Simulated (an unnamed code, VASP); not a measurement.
Tl in VASP and in the unnamed code

File INCAR:

```
PREC = Accurate
ENCUT = 500
EDIFF = 1E-7
ISMEAR = 0
SIGMA = 0.1
LREAL = F
LASPH = T
NELM = 120
ALGO = Normal
ISIF = 3
LWAVE = F
LCHARG = F
GGA = PS
IBRION = 2
NSW = 100
EDIFFG = -0.01
GGA_COMPAT = F
NELMIN = 4
```

File KPOINTS:

```
regular mesh
0
Gamma
  18 18 10
```

File POSCAR:

```
Tl
1.0
    3.4559983565      0.0000000000      0.0000000000
   -1.7279991783      2.9929823722      0.0000000000
    0.0000000000      0.0000000000      5.5250000000
Tl
2
Direct
    0.3333333333      0.6666666667      0.2500000000
    0.6666666667      0.3333333333      0.7500000000
```

Input for the unnamed code:

```yaml
crystal:
  lattice:
    - [3.4559983565, 0.0, 0.0]
    - [-1.7279991783, 2.9929823722, 0.0]
    - [0.0, 0.0, 5.525]
  atoms:
    - { symbol: Tl, position: [0.3333333333, 0.6666666667, 0.25] }
    - { symbol: Tl, position: [0.6666666667, 0.3333333333, 0.75] }
basis:
  ecutwfc: 420
kpoints:
  mp_grid: { grid: [18, 18, 10] }
hamiltonian:
  xc: pbesol
scf:
  occupations: { method: gaussian, width: 0.1 }
output:
  forces: true
  stress: true
  eigenvalues: true
relax:
  adjacent_minimum: "off"
  f_tol: 0.01
  max_steps: 80
  cell: { stress_tol: 0.05 }
```

Alike in both runs: task relaxation of cell and atoms; functional PBEsol; k mesh 18 × 18 × 10; occupations gaussian, width 0.1 eV; no spin polarisation.

|  | VASP | unnamed code |
| --- | --- | --- |
| version | VASP 6.6.1 | unnamed code |
| potentials or method | VASP PAW PBE potentials, release 64 (Tl_d) | scalar-relativistic, plane waves, PAW |
| plane-wave cutoff (eV) | 500 | 420 |
| valence electrons in the cell | 26 | 26 |

```csv
,VASP,unnamed code,unnamed code less VASP
"gap on the k mesh at the Fermi level, each at its own relaxed structure (eV)",none,none,-
relaxed volume (Å³/atom),28.57,28.61,+0.040
relaxed length of the cell vector where the two differ most in proportion (Å),3.462,3.463,+0.0017
```

VASP's potentials were made for PBE, not for PBEsol. A gap of «none» marks a metal or a gap that the smearing closes.

Neither program's run includes spin-orbit coupling.
